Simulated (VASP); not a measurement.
# Ga16As16H (a cell with a defect) in VASP: settings compared

The runs below take Ga16As16H (a cell with a defect) through single point, with LDA, PBE.

Program: VASP 6.6.1. These are calculated values, not measurements. Logs are shortened: lines on timing, memory, paths and dates and some standing lists are left out, and cuts for length are marked.

### Step 1. The cell of the first run

The cell holds a defect, 33 atoms: a = 9.812 Å, b = 9.812 Å, c = 9.812 Å, α = 109.47°, β = 109.47°, γ = 109.47°.

### Step 2. Single point, LDA

The input, INCAR:

```
SYSTEM = Ga16As16H
PREC = Accurate
ENCUT = 400
EDIFF = 1E-6
ISMEAR = -1
SIGMA = 0.01
LREAL = Auto
LASPH = .TRUE.
NELM = 120
ALGO = Normal
ISIF = 2
LWAVE = .FALSE.
LCHARG = .FALSE.
NBANDS = 166
NELECT = 290.0
GGA_COMPAT = .FALSE.
```

The input, KPOINTS:

```
Automatic mesh
0
Gamma
  1 1 1
  0.25 0.25 0.25
```

The input, POSCAR:

```
Ga16As16H
1.0
   -5.6649742000      5.6649742000     -5.6649742000
    5.6649742000      5.6649742000      5.6649742000
    5.6649742000     -5.6649742000     -5.6649742000
Ga As H
16 16 1
Direct
    0.0025927900      0.0019697500      0.0045867500
   -0.0023316100      0.2473028700      0.7458351000
    0.0005857800      0.5009923800      0.5034882900
    0.0055890500      0.7512080400      0.2497435000
    0.2480805000     -0.0028234100      0.7459287400
    0.2628151700      0.2622047700      0.5113194400
    0.2538153100      0.5009799200      0.2499293100
    0.2513405900      0.7545041900     -0.0006454700
    0.5016193800     -0.0000779400      0.5035554400
    0.5016292300      0.2525721700      0.2499997700
    0.5015414100      0.5008559000      0.0740190900
    0.5016274900      0.7395987800      0.7501386400
    0.7520452800      0.0047641300      0.2496984500
    0.7552508500      0.2507951200     -0.0004976400
    0.7402894400      0.5009797000      0.7500617400
    0.7496765200      0.7489585000      0.4978244300
    0.0011899700      0.0005041400      0.7531184800
    0.0036592800      0.2513379000      0.4995069400
    0.0021793100      0.5009491900      0.2535314200
   -0.0004015400      0.7492352000     -0.0025810400
    0.2520085000      0.0030594000      0.4995222100
    0.2519428800      0.2511709900      0.2535394800
    0.2391180100      0.5009154100     -0.0042457500
    0.2533570000      0.7506354400      0.7491026900
    0.5017071300      0.0011381000      0.2535224600
    0.5016341700      0.2384901600     -0.0039682300
    0.5015292200      0.5008371800      0.7773043500
    0.5017081500      0.7507259200      0.5034045600
    0.7498710900     -0.0010546800     -0.0026162200
    0.7512125600      0.2526801900      0.7491352900
    0.7513162500      0.5009020100      0.5032431900
    0.7640678700      0.7632943700      0.2581394600
    0.5017243400      0.5014010700      0.2456199500
```

Potentials or basis: VASP PAW LDA potentials, release 64 (Ga_d, As, H).

Started as:

```bash
$ cat potpaw_LDA.64/Ga_d/POTCAR potpaw_LDA.64/As/POTCAR potpaw_LDA.64/H/POTCAR > POTCAR
$ mpirun -np 1 vasp_std > vasp.out
```

OUTCAR:

```text
SYSTEM = Ga16As16H
   PREC = Accurate
   ENCUT = 400
   EDIFF = 1E-6
   ISMEAR = -1
   LREAL = Auto
   LASPH = .TRUE.
   NELM = 120
   ISIF = 2
   NELECT = 290.0

 ion  position               nearest neighbor table
   1  0.003  0.002  0.005-  22 2.44  29 2.45  20 2.45  17 2.46
   2  0.998  0.247  0.746-  23 2.44  30 2.45  18 2.45  17 2.46
   3  0.001  0.501  0.503-  31 2.44  24 2.45  18 2.45  19 2.46
   4  0.006  0.751  0.250-  32 2.44  21 2.45  20 2.45  19 2.46
   5  0.248  0.997  0.746-  26 2.44  24 2.45  21 2.45  17 2.46
   6  0.263  0.262  0.511-  27 2.44  22 2.46  18 2.47  21 2.47
   7  0.254  0.501  0.250-  23 2.45  28 2.46  22 2.46  19 2.48
   8  0.251  0.755  0.999-  23 2.44  20 2.45  24 2.45  25 2.46
   9  0.502  1.000  0.504-  28 2.44  30 2.45  21 2.45  25 2.46
  10  0.502  0.253  0.250-  26 2.45  22 2.46  31 2.46  25 2.48
  11  0.502  0.501  0.074-  33 1.68  26 2.43  23 2.43  32 2.43  27 2.91
  12  0.502  0.740  0.750-  27 2.44  28 2.46  24 2.47  29 2.47
  13  0.752  0.005  0.250-  32 2.44  18 2.45  29 2.45  25 2.46
  14  0.755  0.251  1.000-  26 2.44  29 2.45  30 2.45  19 2.46
  15  0.740  0.501  0.750-  27 2.44  31 2.46  30 2.47  20 2.47
  16  0.750  0.749  0.498-  32 2.45  31 2.46  28 2.46  17 2.48
  17  0.001  0.001  0.753-   5 2.46   2 2.46   1 2.46  16 2.48
[... 13 lines left out ...]
  31  0.751  0.501  0.503-   3 2.44  16 2.46  10 2.46  15 2.46
  32  0.764  0.763  0.258-  11 2.43  13 2.44   4 2.44  16 2.45
  33  0.502  0.501  0.246-  11 1.68

  LATTYP: Found a body centered cubic cell.
 ALAT       =    11.3299484000

  Lattice vectors:

 A1 = (  -5.6649742000,   5.6649742000,  -5.6649742000)
 A2 = (   5.6649742000,   5.6649742000,   5.6649742000)
 A3 = (   5.6649742000,  -5.6649742000,  -5.6649742000)

Analysis of symmetry for initial positions (statically):
=====================================================================
 Subroutine PRICEL returns:
 Original cell was already a primitive cell.

 Routine SETGRP: Setting up the symmetry group for a
 body centered cubic supercell.

 Subroutine GETGRP returns: Found  1 space group operations
 (whereof  1 operations were pure point group operations)
 out of a pool of 48 trial point group operations.

The static configuration has the point symmetry C_1 .

Analysis of symmetry for dynamics (positions and initial velocities):
=====================================================================
 Subroutine PRICEL returns:
 Original cell was already a primitive cell.

 Routine SETGRP: Setting up the symmetry group for a
 body centered cubic supercell.

 Subroutine GETGRP returns: Found  1 space group operations
 (whereof  1 operations were pure point group operations)
 out of a pool of 48 trial point group operations.

The dynamic configuration has the point symmetry C_1 .

 Subroutine INISYM returns: Found  1 space group operations
 (whereof  1 operations are pure point group operations),
 and found     1 'primitive' translations

----------------------------------------------------------------------------------------

                                     Primitive cell

  volume of cell :     727.1999

  direct lattice vectors                    reciprocal lattice vectors
    -5.664974200  5.664974200 -5.664974200     0.000000000  0.088261655 -0.088261655
     5.664974200  5.664974200  5.664974200     0.088261655  0.088261655  0.000000000
     5.664974200 -5.664974200 -5.664974200     0.088261655  0.000000000 -0.088261655

  length of vectors
     9.812023138  9.812023138  9.812023138     0.124820830  0.124820830  0.124820830

  position of ions in fractional coordinates (direct lattice)
     0.002592790  0.001969750  0.004586750
     0.997668390  0.247302870  0.745835100
     0.000585780  0.500992380  0.503488290
     0.005589050  0.751208040  0.249743500
     0.248080500  0.997176590  0.745928740
     0.262815170  0.262204770  0.511319440
[... 25 lines left out ...]
     0.764067870  0.763294370  0.258139460
     0.501724340  0.501401070  0.245619950

  ion indices of the primitive-cell ions
   primitive index   ion index
                 1           1
                 2           2
                 3           3
                 4           4
                 5           5
                 6           6
[... 25 lines left out ...]
                32          32
                33          33

----------------------------------------------------------------------------------------

 KPOINTS: Automatic mesh

Automatic generation of k-mesh.
 Grid dimensions read from file:
 generate k-points for:    1    1    1

 Generating k-lattice:

  Cartesian coordinates                     Fractional coordinates (reciprocal lattice)
     0.000000000  0.088261655 -0.088261655     1.000000000  0.000000000  0.000000000
     0.088261655  0.088261655  0.000000000     0.000000000  1.000000000  0.000000000
     0.088261655  0.000000000 -0.088261655     0.000000000  0.000000000  1.000000000

  Length of vectors
     0.124820830  0.124820830  0.124820830

  Shift w.r.t. Gamma in fractional coordinates (k-lattice)
     0.250000000  0.250000000  0.250000000

 Subroutine IBZKPT returns following result:
 ===========================================

 Found      1 irreducible k-points:

 Following reciprocal coordinates:
            Coordinates               Weight
  0.250000  0.250000  0.250000      2.000000
   k-points           NKPTS =      1   k-points in BZ     NKDIM =      1   number of bands    NBANDS=    166
   number of dos      NEDOS =    301   number of ions     NIONS =     33
   total plane-waves  NPLWV = 262144
   dimension x,y,z NGX =    64 NGY =   64 NGZ =   64
   dimension x,y,z NGXF=   128 NGYF=  128 NGZF=  128
   ions per type =              16  16   1
   NGX,Y,Z   is equivalent  to a cutoff of  10.84, 10.84, 10.84 a.u.
   NGXF,Y,Z  is equivalent  to a cutoff of  21.69, 21.69, 21.69 a.u.
 SYSTEM =  Ga16As16H
   PREC   = accura    normal or accurate (medium, high low for compatibility)
   ISTART =      0    job   : 0-new  1-cont  2-samecut
   ICHARG =      2    charge: 1-file 2-atom 10-const
   ISPIN  =      1    spin polarized calculation?
   LNONCOLLINEAR =      F non collinear calculations
   LSORBIT =      F    spin-orbit coupling
   LASPH  =      T    aspherical Exc in radial PAW
   ENCUT  =  400.0 eV  29.40 Ry    5.42 a.u.  16.00 16.00 16.00*2*pi/ulx,y,z
   NELM   =    120;   NELMIN=  2; NELMDL= -5     # of ELM steps
   EDIFF  = 0.1E-05   stopping-criterion for ELM
   LREAL  =      T    real-space projection
   EDIFFG = 0.1E-04   stopping-criterion for IOM
   NSW    =      0    number of steps for IOM
   IBRION =     -1    ionic relax: 0-MD 1-quasi-New 2-CG
   NFREE  =      0    steps in history (QN), initial steepest desc. (CG)
   ISIF   =      2    stress and relaxation
   ISYM   =      2    0-nonsym 1-usesym 2-fastsym
   POTIM  = 0.5000    time-step for ionic-motion
   TEBEG  =    0.0;   TEEND  =   0.0 temperature during run
   PSTRESS=    0.0 pullay stress
   NELECT =     290.0000    total number of electrons
   NUPDOWN=      -1.0000    fix difference up-down
   EMIN   =  10.00;   EMAX   =-10.00  energy-range for DOS
   EFERMI =   0.00;   METHOD = LEGACY
   ISMEAR =    -1;   SIGMA  =   0.01  broadening in eV -4-tet -1-fermi 0-gaus
   EFERMI_NEDOS =   21; number of points for ismear=-14 and -15
   IALGO  =     38    algorithm
   IMIX   =      4    mixing-type and parameters
     AMIX     =   0.40;   BMIX     =  1.00
     AMIX_MAG =   1.60;   BMIX_MAG =  1.00
  volume/ion in A,a.u.               =      22.04       148.71
  Fermi-wavevector in a.u.,A,eV,Ry     =   1.205007  2.277133 19.756228  1.452042
  Thomas-Fermi vector in A             =   2.340716
   LORBIT       =      0    0 simple, 1 ext, 2 COOP (PROOUT), +10 PAW based schemes
   GGA     = CA    functional components
   LHFCALC =     F    Hartree Fock is set to
   AEXX    =    0.0000 exact exchange contribution
   IVDW    =     0    specifies the selected vdW correction
   LEPSILON=     F    determine dielectric tensor
   LRPA    =     F    only Hartree local field effects (RPA)
 non-spin polarized calculation
  energy-cutoff  :      400.00
  volume of cell :      727.20
 maximum number of plane-waves:     13172
 NGX is ok and might be reduce to    64
   NGX = 31   NGY = 31   NGZ = 31

 number of electron     289.9999998 magnetization

 Free energy of the ion-electron system (eV)
  ---------------------------------------------------
  ext. energy  EPLUGINS =         0.00000000
  ---------------------------------------------------
  free energy    TOTEN  =      -149.68020349 eV

  energy without entropy =     -149.68020349  energy(sigma->0) =     -149.68020349

 E-fermi :   3.7316     XC(G=0):  -9.9271

 val. band max:        3.4321644984   @ k =   0.2500   0.2500   0.2500
 cond. band min:       5.0353243144   @ k =   0.2500   0.2500   0.2500
 fundamental gap:      1.6031598160
 Fermi energy:         3.7315625897

 k-point     1 :       0.2500    0.2500    0.2500
  band No.  band energies     occupation
      1     -11.2850      2.00000
      2     -11.2849      2.00000
      3     -11.2848      2.00000
      4     -11.2803      2.00000
      5     -11.2803      2.00000
      6     -11.2799      2.00000
[... 149 lines left out ...]
    156       5.8346      0.00000
    157       5.8350      0.00000
 [bands above 157 left out]

------------------------ aborting loop because EDIFF is reached ----------------------------------------

  FORCE on cell =-STRESS in cart. coord.  units (eV):
  Direction    XX          YY          ZZ          XY          YZ          ZX
  --------------------------------------------------------------------------------------
  -------------------------------------------------------------------------------------
  Total        1.4858516      1.5311656      1.4819578     -0.0061056      0.0191202      0.0005553
  in kB        3.2736498      3.3734864      3.2650708     -0.0134519      0.0421259      0.0012234
  external PRESSURE =       3.3040690 kB  Pullay stress =       0.0000000 kB

 VOLUME and BASIS-vectors are now :
 -----------------------------------------------------------------------------
  energy-cutoff  :      400.00
  volume of cell :      727.20
      direct lattice vectors                 reciprocal lattice vectors
    -5.664974200  5.664974200 -5.664974200     0.000000000  0.088261655 -0.088261655
     5.664974200  5.664974200  5.664974200     0.088261655  0.088261655  0.000000000
     5.664974200 -5.664974200 -5.664974200     0.088261655  0.000000000 -0.088261655

 POSITION                                       TOTAL-FORCE (eV/Angst)
 -----------------------------------------------------------------------------------
      0.02245     -0.00014     -0.02951        -0.013762      0.002030      0.011365
     -0.02566      2.82759     -8.47594         0.017451     -0.000647      0.000854
      5.68704     -0.01082     -0.01746        -0.011986      0.008440      0.001022
      5.63870      2.87245      2.80912         0.017128      0.000252      0.001759
      8.46928      2.82868      0.01794        -0.001049     -0.001751     -0.016264
      2.89315      0.07761     -2.90007        -0.001415     -0.024661      0.001674
[... 25 lines left out ...]
      1.45797      7.19011     -1.46674         0.008891     -0.070461     -0.013403
      1.38960      4.29125     -1.39326        -0.029770      0.023825      0.028629
 -----------------------------------------------------------------------------------
    total drift:                               -0.019033      0.046837     -0.013244

  FREE ENERGIE OF THE ION-ELECTRON SYSTEM (eV)
  ---------------------------------------------------
  free  energy   TOTEN  =      -149.6802034907 eV

  energy  without entropy=     -149.6802034907  energy(sigma->0) =     -149.68020349
```

Run time: 9.1 min. Hardware: 1 thread of Intel Xeon 8259CL, shared host; peak memory 0.43 GiB.

What came out:

| Item | Value |
| --- | --- |
| Free energy | -149.6802 eV |
| Largest force | 0.179 eV/Å |

Forces on the atoms (eV/Å):
```
Ga  -0.014  0.002  0.011
Ga   0.017 -0.001  0.001
Ga  -0.012  0.008  0.001
Ga   0.017  0.000  0.002
Ga  -0.001 -0.002 -0.016
Ga  -0.001 -0.025  0.002
Ga  -0.012  0.010 -0.006
Ga   0.001 -0.019  0.002
Ga  -0.001  0.007  0.010
Ga   0.010  0.014  0.016
Ga   0.046 -0.044 -0.044
Ga   0.027  0.003  0.005
Ga   0.002  0.000 -0.014
Ga  -0.001 -0.020  0.001
Ga  -0.003  0.001 -0.028
Ga  -0.012 -0.012  0.015
As  -0.003 -0.002  0.000
As   0.019 -0.002  0.013
As  -0.001  0.004 -0.008
As   0.016  0.009 -0.005
As  -0.015 -0.004 -0.012
As  -0.002  0.025 -0.001
As   0.008 -0.009 -0.075
As   0.006 -0.014  0.014
As   0.005  0.004  0.000
As   0.070 -0.004 -0.007
As  -0.103  0.105  0.102
As  -0.027  0.005  0.001
As   0.001  0.007 -0.020
As  -0.014 -0.008 -0.003
As  -0.005  0.005  0.026
As   0.009 -0.070 -0.013
H   -0.030  0.024  0.029
```

Levels at points of the mesh, in eV from the Fermi level:
```tsv
k point	band 142	band 143	band 144	band 145	band 146	band 147	band 148	band 149
(0.25, 0.25, 0.25)	-0.61	-0.57	-0.57	-0.30	1.30	1.30	1.33	1.51
```

Caveat: the k points lie up to 0.78 Å⁻¹ apart; the cell carries a net charge on a neutralising background, which shifts energy and pressure; the cell is charged against a uniform background, so pressure and absolute levels hang on convention.

(Part 1 of 2 ends here.)
